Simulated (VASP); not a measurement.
Runs of VASP 6.6.1 on KMnF3. Symmetry: Pm-3m, No. 221, cubic system. The conventional cell has a = 4.189 Å, b = 4.189 Å, c = 4.189 Å, α = 90.00°, β = 90.00°, γ = 90.00°. Within 3.9 Å of K (site symmetry m-3m) lie 12 F at 2.96 Å and 8 Mn at 3.63 Å. Mn (site symmetry m-3m) has 6 F at 2.09 Å within 2.8 Å. Within 2.8 Å of F (site symmetry 4/mmm) lie 2 Mn at 2.09 Å. 

| level | U | gap on the mesh (eV) | pressure (GPa) | moment (μB) |
| --- | --- | --- | --- | --- |
| r2SCAN+U | Mn d U = 4.0 eV | 3.34 | 0.6 | 5.00 |
| r2SCAN+U | Mn d U = 6.0 eV | (b) | (a) | 5.00 |
| r2SCAN+U | Mn d U = 2.0 eV | 2.71 | 0.2 | 5.00 |
| r2SCAN | - | 2.04 | -0.1 | 5.00 |

Alike in all rows: task single point; potentials or basis VASP PAW PBE potentials, release 64 (K_sv, Mn_pv, F); spin collinear, ferromagnetic start; cell as given; k mesh 6 × 6 × 6; cutoff (eV) 520; smearing fermi-dirac 0.1 eV.

Task: Estimate the missing entries.

Result: (a) 0.8; (b) 3.91.

Caveats: the PAW data sets were made with another functional, which shifts forces and pressure a little; a cell with one magnetic atom can't hold antiferromagnetic order, which such compounds often take.

A k mesh can miss the band edges.

Wall times with 5 atoms in the input: r2SCAN+U single point (3 runs), 4.2 to 4.5 min each; r2SCAN single point, 5 min. They ran on one MPI rank of Intel Xeon Platinum 8259CL (Skylake/Cascade Lake). Launch command: `mpirun -np 1 vasp_std > vasp.out`. This isn't a like-for-like benchmark. The hosts were shared, so the times are rough.
